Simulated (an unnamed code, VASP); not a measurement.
## MgO: VASP beside the unnamed code

```xyz
12
Lattice="2.1076 -2.1076 0.0000 2.1076 0.0000 -2.1076 10.0470 10.0470 10.0470" Properties=species:S:1:pos:R:3 pbc="T T T"
Mg    5.2690    1.0538    3.1614
Mg    3.1614    1.0538    1.0538
Mg    7.3766    3.1614    3.1614
Mg   11.5918    5.2690    5.2690
Mg    7.3766    5.2690    5.2690
Mg    3.1614   -1.0538   -1.0538
O     5.2690    1.0538    1.0538
O     1.0538    1.0538    1.0538
O     5.2690    3.1614    3.1614
O     9.4842    5.2690    5.2690
O     9.4842    3.1614    3.1614
O     9.4842    7.3766    7.3766
```

Alike in both runs: task single point; functional PBEsol; k mesh 9 × 9 × 2; occupations gaussian, width 0.05 eV; no spin polarisation.

|  | VASP | unnamed code |
| --- | --- | --- |
| version | VASP 6.6.1 | unnamed code |
| potentials or method | VASP PAW PBE potentials, release 64 (Mg, O) | scalar-relativistic, plane waves, PAW |
| plane-wave cutoff (eV) | 520 | 520 |
| valence electrons in the cell | 48 | 96 |

```csv
,VASP,unnamed code,unnamed code less VASP
gap on the k mesh at the Fermi level (eV),none,none,-
pressure (GPa),-0.7,-0.2,+0.47
"traceless stress, the component that is largest in VASP (GPa)",-0.75,-0.74,+0.009
rms of the force components (eV/Å),0.397,0.399,+0.0023
```

VASP's potentials were made for PBE, not for PBEsol, and the unnamed code warns of the same on its side. Atom by atom the forces differ by 0.006 eV/Å (rms over components). A gap of «none» marks a metal or a gap that the smearing closes. The functional is the same, so the differences come from potentials, cutoffs and numerics. VASP's potentials hold 48 valence electrons a cell and the unnamed code's 96, so a difference there can come from the potentials and not from the codes.

How long it took:

- unnamed code: 25 s of wall time on 2 threads of an Arm Neoverse N1, started by `dft run input.yaml --threads 2 --pin off --max-ram 4096MiB --backend cpu --events-out ev --progress --plain --runs-dir out`.

Each run was timed once on a host shared with other jobs, which can slow it. A time includes anything else that the run computed. The unnamed code was a development build. These times show the scale of the cost.
